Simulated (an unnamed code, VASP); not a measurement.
# ZnSnO6 in VASP and in the unnamed code

File POSCAR:

```
ZnSnO6
1.0
    4.9522010000      0.0000000000      0.0000000000
   -2.4761010000      4.2887340000      0.0000000000
   -2.4761010000      1.4295780000      4.3676690000
Zn O Sn
1 6 1
Direct
    0.5000000000      0.5000000000      0.5000000000
    0.4210000000      0.9810000000      0.2490000000
    0.0190000000      0.1910000000      0.2490000000
    0.8090000000      0.5790000000      0.2490000000
    0.5790000000      0.0190000000      0.7510000000
    0.9810000000      0.8090000000      0.7510000000
    0.1910000000      0.4210000000      0.7510000000
    0.0000000000      0.0000000000      0.0000000000
```

File INCAR.step1:

```
PREC = Accurate
ENCUT = 660
ISMEAR = 0
SIGMA = 0.0234
LREAL = F
LASPH = T
NELM = 120
NBANDS = 41
GGA = PE
ALGO = Normal
EDIFF = 1E-5
LWAVE = T
LCHARG = F
GGA_COMPAT = F
```

The input INCAR.step2:

```
PREC = Accurate
ENCUT = 660
EDIFF = 1E-6
ISMEAR = 0
SIGMA = 0.0234
LREAL = F
LASPH = T
NELM = 120
ALGO = Normal
ISIF = 2
LWAVE = F
LCHARG = T
METAGGA = R2SCAN
LMIXTAU = T
LELF = T
LVHAR = T
NBANDS = 41
ISTART = 1
GGA_COMPAT = F
```

KPOINTS

```
regular mesh
0
Gamma
  6 6 6
```

Input for the unnamed code:

```yaml
crystal:
  lattice:
    - [4.952201, 0.0, 0.0]
    - [-2.476101, 4.288734, 0.0]
    - [-2.476101, 1.429578, 4.367669]
  atoms:
    - { symbol: Zn, position: [0.5, 0.5, 0.5] }
    - { symbol: O, position: [0.421, 0.981, 0.249] }
    - { symbol: O, position: [0.019, 0.191, 0.249] }
    - { symbol: O, position: [0.809, 0.579, 0.249] }
    - { symbol: O, position: [0.579, 0.019, 0.751] }
    - { symbol: O, position: [0.981, 0.809, 0.751] }
    - { symbol: O, position: [0.191, 0.421, 0.751] }
    - { symbol: Sn, position: [0.0, 0.0, 0.0] }
  symmetry: { tolerance: 0.0003 }
kpoints:
  mp_grid: { grid: [6, 6, 6], shift: [0, 0, 0] }
  band_path:
    path:
      - [0.0, 0.0, 0.0]
      - [0.0, 0.0, -0.5]
      - [-0.26191252, -0.26191252, -0.5]
      - [-0.26191252, -0.47617496, -0.23808748]
      - [-0.5, 0.0, 0.0]
      - [0.0, 0.0, 0.0]
      - [-0.36904374, -0.36904374, 0.0]
      - [-0.26191252, -0.36904374, -0.36904374]
      - [0.0, -0.5, -0.5]
      - [0.0, 0.0, 0.0]
    npoints: 7
magnetization:
  spin_polarized: false
scf:
  occupations: { method: gaussian, width: 0.0234 }
  lower_state_search: "off"
  max_iter: 200
hamiltonian:
  pseudopotentials: { kind: paw }
  xc: r2scan
basis:
  ecutwfc: 500
  fft_grid_basis: typed
output:
  forces: true
  stress: true
  eigenvalues: true
  bader: true
  populations: true
  elf: true
  write_potential: true
  volumetric_format: npy
  dos:
    e_range: [-12, 8]
    de: 0.05
    projected: { site_lists: { O: [O], Sn: [Sn], Zn: [Zn] } }
checkpoint:
  read: saved_state
```

Alike in both runs: task single point; functional r2SCAN; k mesh 6 × 6 × 6; occupations gaussian, width 0.0234 eV; no spin polarisation.

|  | VASP | unnamed code |
| --- | --- | --- |
| version | VASP 6.6.1 | unnamed code |
| potentials or method | VASP PAW PBE potentials, release 64 (Zn, O, Sn_d) | PAW plane waves |
| plane-wave cutoff (eV) | 660 | 500 |
| valence electrons in the cell | 62 | 62 |

VASP gave:

- pressure (GPa): 13.8
- traceless stress, the component that is largest in VASP (GPa): -1.85
- rms of the force components (eV/Å): 2.282

Task: What did the unnamed code give for the same quantities?

Result: Pressure (GPa): 13.0; traceless stress, the component that is largest in VASP (GPa): -1.84; rms of the force components (eV/Å): 2.199.

VASP's potentials were made for PBE, not for r2SCAN. Atom by atom the forces differ by 0.085 eV/Å (rms over components). The unnamed code's warnings: structure snapped to symmetry.

Time and hardware:

- unnamed code: 53 s of wall time on 1 thread of an AMD EPYC 9R45 (Zen 5), started by `dft run input.yaml --threads 1 --pin off --max-ram 2560MiB --backend cpu --events-out ev --progress --plain --runs-dir out`.

Each time is that of a single run on a host shared with other jobs, which can slow it. A run may also have computed things that aren't shown. The unnamed code was a development build.
